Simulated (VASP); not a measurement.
# PtS3 (Fm-3m) in VASP: notebook, part 2 of 2

VASP 6.6.1. Earlier steps stand in the parts before.

**4. Relaxation of cell and atoms, PBE, collinear spin**

Input file INCAR:

```
SYSTEM = PtS3
PREC = Accurate
ENCUT = 500
EDIFF = 1E-7
ISMEAR = 0
SIGMA = 0.1
LREAL = .FALSE.
LASPH = .TRUE.
NELM = 200
ALGO = Normal
ISIF = 3
LWAVE = .FALSE.
LCHARG = .FALSE.
ISPIN = 2
MAGMOM = 0.26 0.69 0.21 0.21
LORBIT = 11
LMAXMIX = 4
GGA = PE
IBRION = 2
NSW = 90
EDIFFG = -0.04
GGA_COMPAT = .FALSE.
NELMIN = 4
```

Input file KPOINTS:

```
regular mesh
0
G
  4 4 4
  0 0 0
```

Input file POSCAR:

```
PtS3
1.0
    0.0000000000      3.5502986989      3.5502986989
    3.5502986989      0.0000000000      3.5502986989
    3.5502986989      3.5502986989      0.0000000000
Pt S
1 3
Direct
    0.0000000000      0.0000000000      0.0000000000
    0.5000000000      0.5000000000      0.5000000000
    0.2500000000      0.2500000000      0.2500000000
    0.7500000000      0.7500000000      0.7500000000
```

Potentials or basis: VASP PAW PBE potentials, release 64 (Pt, S).

The run is started by

```console
> cat potpaw_PBE.64/Pt/POTCAR potpaw_PBE.64/S/POTCAR > POTCAR
> mpirun -np 1 vasp_std > vasp.out
```

OUTCAR:

```text
SYSTEM = PtS3
   PREC = Accurate
   ENCUT = 500
   EDIFF = 1E-7
   ISMEAR = 0
   LREAL = .FALSE.
   LASPH = .TRUE.
   NELM = 200
   ISIF = 3
   ISPIN = 2
   LORBIT = 11
   GGA = PE
   IBRION = 2
   NSW = 90
   EDIFFG = -0.04
   NELMIN = 4

 ion  position               nearest neighbor table
   1  0.000  0.000  0.000-   4 3.07   4 3.07   4 3.07   3 3.07   3 3.07   3 3.07   4 3.07   3 3.07

   2  0.500  0.500  0.500-
   3  0.250  0.250  0.250-   1 3.07   1 3.07   1 3.07   1 3.07
   4  0.750  0.750  0.750-   1 3.07   1 3.07   1 3.07   1 3.07

  LATTYP: Found a face centered cubic cell.
 ALAT       =     7.1005973978

  Lattice vectors:

 A1 = (   0.0000000000,   3.5502986989,   3.5502986989)
 A2 = (   3.5502986989,   0.0000000000,   3.5502986989)
 A3 = (   3.5502986989,   3.5502986989,   0.0000000000)

Analysis of symmetry for initial positions (statically):
=====================================================================
 Subroutine PRICEL returns:
 Original cell was already a primitive cell.

 Routine SETGRP: Setting up the symmetry group for a
 face centered cubic supercell.

 Subroutine GETGRP returns: Found 48 space group operations
 (whereof 48 operations were pure point group operations)
 out of a pool of 48 trial point group operations.

The static configuration has the point symmetry O_h .

Analysis of symmetry for dynamics (positions and initial velocities):
=====================================================================
 Subroutine PRICEL returns:
 Original cell was already a primitive cell.

 Routine SETGRP: Setting up the symmetry group for a
 face centered cubic supercell.

 Subroutine GETGRP returns: Found 48 space group operations
 (whereof 48 operations were pure point group operations)
 out of a pool of 48 trial point group operations.

The dynamic configuration has the point symmetry O_h .

Analysis of structural, dynamic, and magnetic symmetry:
=====================================================================
 Subroutine PRICEL returns:
 Original cell was already a primitive cell.

 Routine SETGRP: Setting up the symmetry group for a
 face centered cubic supercell.

 Subroutine GETGRP returns: Found 48 space group operations
 (whereof 48 operations were pure point group operations)
 out of a pool of 48 trial point group operations.

The overall configuration has the point symmetry O_h .

 Subroutine INISYM returns: Found 48 space group operations
 (whereof 48 operations are pure point group operations),
 and found     1 'primitive' translations

----------------------------------------------------------------------------------------

                                     Primitive cell

  volume of cell :      89.5003

  direct lattice vectors                    reciprocal lattice vectors
     0.000000000  3.550298699  3.550298699    -0.140833221  0.140833221  0.140833221
     3.550298699  0.000000000  3.550298699     0.140833221 -0.140833221  0.140833221
     3.550298699  3.550298699  0.000000000     0.140833221  0.140833221 -0.140833221

  length of vectors
     5.020880570  5.020880570  5.020880570     0.243930294  0.243930294  0.243930294

  position of ions in fractional coordinates (direct lattice)
     0.000000000  0.000000000  0.000000000
     0.500000000  0.500000000  0.500000000
     0.250000000  0.250000000  0.250000000
     0.750000000  0.750000000  0.750000000

  ion indices of the primitive-cell ions
   primitive index   ion index
                 1           1
                 2           2
                 3           3
                 4           4
[... 35 lines left out ...]
  0.500000  0.500000  0.000000      3.000000
 -0.250000  0.500000  0.250000      6.000000
   k-points           NKPTS =      8   k-points in BZ     NKDIM =      8   number of bands    NBANDS=     19
   number of dos      NEDOS =    301   number of ions     NIONS =      4
   total plane-waves  NPLWV =  64000
   dimension x,y,z NGX =    40 NGY =   40 NGZ =   40
   dimension x,y,z NGXF=    80 NGYF=   80 NGZF=   80
   ions per type =               1   3
   NGX,Y,Z   is equivalent  to a cutoff of  13.24, 13.24, 13.24 a.u.
   NGXF,Y,Z  is equivalent  to a cutoff of  26.49, 26.49, 26.49 a.u.
 SYSTEM =  PtS3
   PREC   = accura    normal or accurate (medium, high low for compatibility)
   ISTART =      0    job   : 0-new  1-cont  2-samecut
   ICHARG =      2    charge: 1-file 2-atom 10-const
   ISPIN  =      2    spin polarized calculation?
   LNONCOLLINEAR =      F non collinear calculations
   LSORBIT =      F    spin-orbit coupling
   LASPH  =      T    aspherical Exc in radial PAW
   ENCUT  =  500.0 eV  36.75 Ry    6.06 a.u.   9.15  9.15  9.15*2*pi/ulx,y,z
   NELM   =    200;   NELMIN=  4; NELMDL= -5     # of ELM steps
   EDIFF  = 0.1E-06   stopping-criterion for ELM
   LREAL  =      F    real-space projection
   EDIFFG = -.4E-01   stopping-criterion for IOM
   NSW    =     90    number of steps for IOM
   IBRION =      2    ionic relax: 0-MD 1-quasi-New 2-CG
   NFREE  =      1    steps in history (QN), initial steepest desc. (CG)
   ISIF   =      3    stress and relaxation
   ISYM   =      2    0-nonsym 1-usesym 2-fastsym
   POTIM  = 0.5000    time-step for ionic-motion
   TEBEG  =    0.0;   TEEND  =   0.0 temperature during run
   PSTRESS=    0.0 pullay stress
   NELECT =      28.0000    total number of electrons
   NUPDOWN=      -1.0000    fix difference up-down
   EMIN   =  10.00;   EMAX   =-10.00  energy-range for DOS
   EFERMI =   0.00;   METHOD = LEGACY
   ISMEAR =     0;   SIGMA  =   0.10  broadening in eV -4-tet -1-fermi 0-gaus
   EFERMI_NEDOS =   21; number of points for ismear=-14 and -15
   IALGO  =     38    algorithm
   IMIX   =      4    mixing-type and parameters
     AMIX     =   0.40;   BMIX     =  1.00
     AMIX_MAG =   1.60;   BMIX_MAG =  1.00
  volume/ion in A,a.u.               =      22.38       150.99
  Fermi-wavevector in a.u.,A,eV,Ry     =   1.111355  2.100155 16.804676  1.235109
  Thomas-Fermi vector in A             =   2.247917
   LORBIT       =     11    0 simple, 1 ext, 2 COOP (PROOUT), +10 PAW based schemes
   GGA     = PE    functional components
   LHFCALC =     F    Hartree Fock is set to
   AEXX    =    0.0000 exact exchange contribution
   IVDW    =     0    specifies the selected vdW correction
   LEPSILON=     F    determine dielectric tensor
   LRPA    =     F    only Hartree local field effects (RPA)
 conjugate gradient relaxation of ions
 spin polarized calculation
 Gauss-broadening in eV      SIGMA  =   0.10
  energy-cutoff  :      500.00
  volume of cell :       89.50
 maximum number of plane-waves:      2281
 NGX is ok and might be reduce to    40
   NGX = 19   NGY = 19   NGZ = 19

--------------------------------------- Ionic step        1  -------------------------------------------

 number of electron      28.0000003 magnetization       1.3806415

 Free energy of the ion-electron system (eV)
  ---------------------------------------------------
  ext. energy  EPLUGINS =         0.00000000
  ---------------------------------------------------
  free energy    TOTEN  =       -12.74415871 eV

  energy without entropy =      -12.71652736  energy(sigma->0) =      -12.73034304

 E-fermi :   3.7842     XC(G=0):  -9.9671

 val. band max:        3.7693701640   @ k =   0.0000   0.0000   0.0000
 cond. band min:       3.8433589560   @ k =  -0.2500   0.5000   0.2500
 fundamental gap:      0.0739887920
 Fermi energy:         3.7841757677

 spin component 1

 k-point     1 :       0.0000    0.0000    0.0000
  band No.  band energies     occupation
      1      -9.9180      1.00000
      2      -7.5360      1.00000
      3      -7.0011      1.00000
      4       0.1040      1.00000
      5       0.1040      1.00000
      6       0.1040      1.00000
[... 421 lines left out ...]
--------------------------------------- Ionic step        3  -------------------------------------------

 number of electron      28.0000000 magnetization      -0.0019489

 Free energy of the ion-electron system (eV)
  ---------------------------------------------------
  ext. energy  EPLUGINS =         0.00000000
  ---------------------------------------------------
  free energy    TOTEN  =       -14.99494825 eV

  energy without entropy =      -14.96392027  energy(sigma->0) =      -14.97943426

 E-fermi :   9.1358     XC(G=0): -11.8892

 val. band max:        9.1019190941   @ k =   0.5000   0.2500   0.0000
 cond. band min:       9.2017652249   @ k =   0.2500   0.2500   0.0000
 fundamental gap:      0.0998461307
 Fermi energy:         9.1358233352

 spin component 1

 k-point     1 :       0.0000    0.0000    0.0000
  band No.  band energies     occupation
      1      -7.6590      1.00000
      2      -2.6333      1.00000
      3      -1.1632      1.00000
      4       2.7606      1.00000
      5       2.7606      1.00000
      6       2.7606      1.00000
[... 375 lines left out ...]
  FREE ENERGIE OF THE ION-ELECTRON SYSTEM (eV)
  ---------------------------------------------------
  free  energy   TOTEN  =       -14.9949482543 eV

  energy  without entropy=      -14.9639202727  energy(sigma->0) =      -14.97943426

 reached required accuracy - stopping structural energy minimisation

 total charge

# of ion       s       p       d       tot
------------------------------------------
    1        0.530   0.409   8.031   8.969
    2        1.441   2.046   0.000   3.487
    3        1.415   2.089   0.000   3.504
    4        1.415   2.089   0.000   3.504
--------------------------------------------------
tot          4.800   6.633   8.031  19.464

 magnetization (x)

# of ion       s       p       d       tot
------------------------------------------
    1       -0.000   0.000  -0.001  -0.001
    2        0.000   0.000   0.000   0.000
    3       -0.000  -0.000   0.000  -0.000
    4       -0.000  -0.000   0.000  -0.000
--------------------------------------------------
tot         -0.000  -0.001  -0.001  -0.002
```

OSZICAR:

```text
N       E                     dE             d eps       ncg     rms          rms(c)
DAV:   1     0.138624380517E+03    0.13862E+03   -0.12199E+04   616   0.122E+03
[... 41 lines left out ...]
DAV:   4    -0.149959233393E+02    0.32256E-02   -0.49488E-02   638   0.117E+00    0.317E-01
DAV:   5    -0.149948468827E+02    0.10765E-02   -0.64066E-03   651   0.468E-01    0.225E-01
DAV:   6    -0.149950170178E+02   -0.17014E-03   -0.49046E-04   668   0.126E-01    0.958E-02
DAV:   7    -0.149949484656E+02    0.68552E-04   -0.42126E-04   663   0.977E-02    0.177E-02
DAV:   8    -0.149949483518E+02    0.11382E-06   -0.15780E-05   620   0.265E-02    0.182E-02
DAV:   9    -0.149949482194E+02    0.13244E-06   -0.10829E-07   386   0.257E-03    0.163E-02
DAV:  10    -0.149949482543E+02   -0.34905E-07   -0.44267E-07   386   0.383E-03
   3 F= -.14994948E+02 E0= -.14979434E+02  d E =-.225079E+01  mag=    -0.0019
```

CONTCAR:

```text
PtS3
   1.00000000000000
     0.0000000000000000    3.1205481610688364    3.1205481610688364
     3.1205481610688364    0.0000000000000000    3.1205481610688364
     3.1205481610688364    3.1205481610688364    0.0000000000000000
  Pt              S
     1     3
Direct
     0.0000000000000000    0.0000000000000000    0.0000000000000000
     0.5000000000000000    0.5000000000000000    0.5000000000000000
     0.2500000000000000    0.2500000000000000    0.2500000000000000
     0.7500000000000000    0.7500000000000000    0.7500000000000000

  0.00000000E+00  0.00000000E+00  0.00000000E+00
  0.00000000E+00  0.00000000E+00  0.00000000E+00
  0.00000000E+00  0.00000000E+00  0.00000000E+00
  0.00000000E+00  0.00000000E+00  0.00000000E+00
```

Wall time 80 s (1 thread of Intel Xeon 8481C, shared host); peak memory 0.29 GiB.

Results:

| Quantity | Value |
| --- | --- |
| Free energy | -14.9949 eV |
| Relaxed volume | 15.19 Å³/atom |
| Relaxed cell | a = 4.413 Å, b = 4.413 Å, c = 4.413 Å, α = 60.00°, β = 60.00°, γ = 60.00° |
| Space group after relaxing (to 0.1 Å) | Fm-3m (No. 225) |
| Energy gained by relaxing | 562.7 meV/atom |
| Ionic steps | 3 |
| Pressure after relaxing | 0.1 GPa |
| Band gap on the k mesh | zero (filled and empty bands overlap) |
| Net moment | 0.00 μB per cell |
| Valence electrons inside the program's atomic spheres | Pt 8.97; S 3.49, 3.50 (each value once) |

The path:
```
step  energy change (eV)  largest force (eV/Å)  pressure (GPa)  volume (Å³)
   1              0.0000                0.0000          -17.05        89.50
   2             -2.2415                0.0000           -2.33        62.06
   3             -2.2508                0.0000            0.06        60.77
```

Final structure:
```
Pt S
1.0
     0.00000    3.12055    3.12055
     3.12055    0.00000    3.12055
     3.12055    3.12055    0.00000
Pt S
1 3
Direct
  0.00000 0.00000 0.00000
  0.50000 0.50000 0.50000
  0.25000 0.25000 0.25000
  0.75000 0.75000 0.75000
```

Levels at points of the mesh, in eV from the Fermi level:
Spin up:
```tsv
k point	band 11	band 12	band 13	band 14	band 15	band 16	band 17	band 18
(0.00, 0.00, 0.00)	-3.33	-0.80	-0.80	-0.80	0.11	0.11	0.11	2.44
(0.50, 0.00, 0.00)	-2.06	-1.86	-1.22	-1.22	0.47	2.16	2.16	3.95
(0.50, 0.50, 0.00)	-1.98	-1.49	-0.33	0.41	0.41	0.67	0.67	3.62
```
Spin down:
| k point | band 11 | band 12 | band 13 | band 14 | band 15 | band 16 | band 17 | band 18 |
| --- | --- | --- | --- | --- | --- | --- | --- | --- |
| (0.00, 0.00, 0.00) | -3.33 | -0.80 | -0.80 | -0.80 | 0.11 | 0.11 | 0.11 | 2.44 |
| (0.50, 0.00, 0.00) | -2.06 | -1.86 | -1.22 | -1.22 | 0.47 | 2.16 | 2.16 | 3.95 |
| (0.50, 0.50, 0.00) | -1.98 | -1.49 | -0.33 | 0.41 | 0.41 | 0.67 | 0.67 | 3.62 |

Caveat: the k points lie up to 0.44 Å⁻¹ apart in the final cell; the volume moved by over 15 % at a fixed basis, so the end points are rough; spin-orbit coupling is left out, which moves the levels of the heavy elements.

**5. Single point, PBE, collinear spin**

This run uses another cell than the first one, of 15.22 Å³/atom.

Input file INCAR:

```
SYSTEM = PtS3
PREC = Accurate
ENCUT = 500
EDIFF = 1E-6
ISMEAR = 0
SIGMA = 0.1
LREAL = .FALSE.
LASPH = .TRUE.
NELM = 200
ALGO = Normal
ISIF = 2
LWAVE = .FALSE.
LCHARG = .FALSE.
ISPIN = 2
MAGMOM = 0.26 0.69 0.21 0.21
LORBIT = 11
LMAXMIX = 4
GGA = PE
NBANDS = 26
GGA_COMPAT = .FALSE.
```

KPOINTS is that of step 4.

Input file POSCAR:

```
PtS3
1.0
    0.0000000000      3.1225953311      3.1225953311
    3.1225953311      0.0000000000      3.1225953311
    3.1225953311      3.1225953311      0.0000000000
Pt S
1 3
Direct
    0.0000000000      0.0000000000      0.0000000000
    0.5000000000      0.5000000000      0.5000000000
    0.2500000000      0.2500000000      0.2500000000
    0.7500000000      0.7500000000      0.7500000000
```

The run is started by

```console
> cat potpaw_PBE.64/Pt/POTCAR potpaw_PBE.64/S/POTCAR > POTCAR
> mpirun -np 1 vasp_std > vasp.out
```

It took 24 s on 1 thread of Intel Xeon 8481C, shared host; peak memory 0.21 GiB.

Results (log left out):

| Quantity | Value |
| --- | --- |
| Free energy | -14.9876 eV |
| Pressure | -0.3 GPa |
| Net moment | -0.05 μB per cell |
| Site moments | Pt -0.02; S +0.00, -0.01 (each value once) μB |
| Valence electrons inside the program's atomic spheres | Pt 8.96; S 3.49, 3.50 (each value once) |

Levels at points of the mesh, in eV from the Fermi level:
Spin up:
```
           k point  band 11  band 12  band 13  band 14  band 15  band 16  band 17  band 18
(0.00, 0.00, 0.00)    -3.32    -0.79    -0.79    -0.79     0.12     0.12     0.12     2.44
(0.50, 0.00, 0.00)    -2.05    -1.86    -1.21    -1.21     0.46     2.16     2.16     3.95
(0.50, 0.50, 0.00)    -1.96    -1.49    -0.32     0.42     0.42     0.67     0.67     3.62
```
Spin down:
```csv
k point,band 12,band 13,band 14,band 15,band 16,band 17
"(0.00, 0.00, 0.00)",-0.80,-0.80,-0.80,0.10,0.10,0.10
"(0.50, 0.00, 0.00)",-1.87,-1.22,-1.22,0.46,2.14,2.14
"(0.50, 0.50, 0.00)",-1.49,-0.34,0.40,0.40,0.67,0.67
```

Caveat: the k points lie up to 0.44 Å⁻¹ apart; spin-orbit coupling is left out, which moves the levels of the heavy elements.

**6. Summary**

| task | spin | cell | k mesh | gap on the mesh (eV) | pressure (GPa) | moment (μB) |
| --- | --- | --- | --- | --- | --- | --- |
| single point | collinear | a = 5.021 Å, angles 60.0°, 4 atoms | 4 × 4 × 4 | none | -17.0 | 1.39 |
| single point | off | a = 4.435 Å, angles 60.0°, 4 atoms | 12 × 12 × 12 | none | -0.2 | - |
| relaxation of cell and atoms | collinear | relaxed from a = 5.021 Å, angles 60.0°, 4 atoms | 4 × 4 × 4 | none | 0.1 | 0.00 |
| single point | collinear | a = 4.416 Å, angles 60.0°, 4 atoms | 4 × 4 × 4 | none | -0.3 | 0.05 |

Alike in all rows: level PBE; potentials or basis VASP PAW PBE potentials, release 64 (Pt, S); cutoff (eV) 500; smearing gaussian 0.1 eV.

Caveats: some runs use coarse meshes; spin-orbit coupling is left out, which moves the levels of the heavy elements; the volume moved by over 15 % at a fixed basis, so the end points are rough (at least some runs).

Absolute energies hang on the potentials; compare differences alone.

The gap in the log of VASP goes by the Fermi energy; the results here count the filled bands.